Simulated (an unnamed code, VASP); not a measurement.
Two plane-wave programs on C

```
CELL_PARAMETERS angstrom
2.46488 0.00000 0.00000
-1.23244 2.13465 0.00000
0.00000 0.00000 20.60609
ATOMIC_POSITIONS crystal
C 0.68695 0.35362 0.95199
C 0.66667 0.33333 0.45201
C 0.66667 0.33333 0.77932
C 0.66667 0.33333 0.27934
C 0.00000 0.00000 0.61567
C 0.33333 0.66667 0.27932
C 0.00000 0.00000 0.11567
C 0.66667 0.33333 0.61567
C 0.33333 0.66667 0.77934
C 0.33333 0.66667 0.11567
C 0.33333 0.66667 0.45199
C 0.33333 0.66667 0.95201
```

Alike in both runs: task single point; functional PBE; dispersion D3(BJ); k mesh 18 × 18 × 2; occupations gaussian, width 0.15 eV; no spin polarisation.

|  | VASP | unnamed code |
| --- | --- | --- |
| version | VASP 6.6.1 | unnamed code |
| potentials or method | VASP PAW PBE potentials, release 64 (C) | scalar-relativistic, plane waves, PAW |
| plane-wave cutoff (eV) | 520 | 420 |
| valence electrons in the cell | 48 | 48 |

VASP gave:

| Property | Result |
| --- | --- |
| gap on the k mesh at the Fermi level (eV) | none |
| pressure (GPa) | 0.6 |
| traceless stress, the component that is largest in VASP (GPa) | 1.10 |
| rms of the force components (eV/Å) | 0.636 |

Which values does the unnamed code return?

gap on the k mesh at the Fermi level (eV): none; pressure (GPa): 0.2; traceless stress, the component that is largest in VASP (GPa): 0.83; rms of the force components (eV/Å): 0.636.

Atom by atom the forces differ by 0.001 eV/Å (rms over components). A gap of «none» marks a metal or a gap that the smearing closes.

Cost of the runs:

- unnamed code: 65 s of wall time on 4 threads of an Intel Xeon at 2.5 GHz (Skylake/Cascade Lake), started by `dft run input.yaml --threads 4 --pin off --max-ram 9216MiB --backend cpu --events-out ev --progress --plain --runs-dir out`.

Each time is that of a single run on a host shared with other jobs, which can slow it. A time includes anything else that the run computed. The unnamed code was a development build. These times show the scale of the cost.
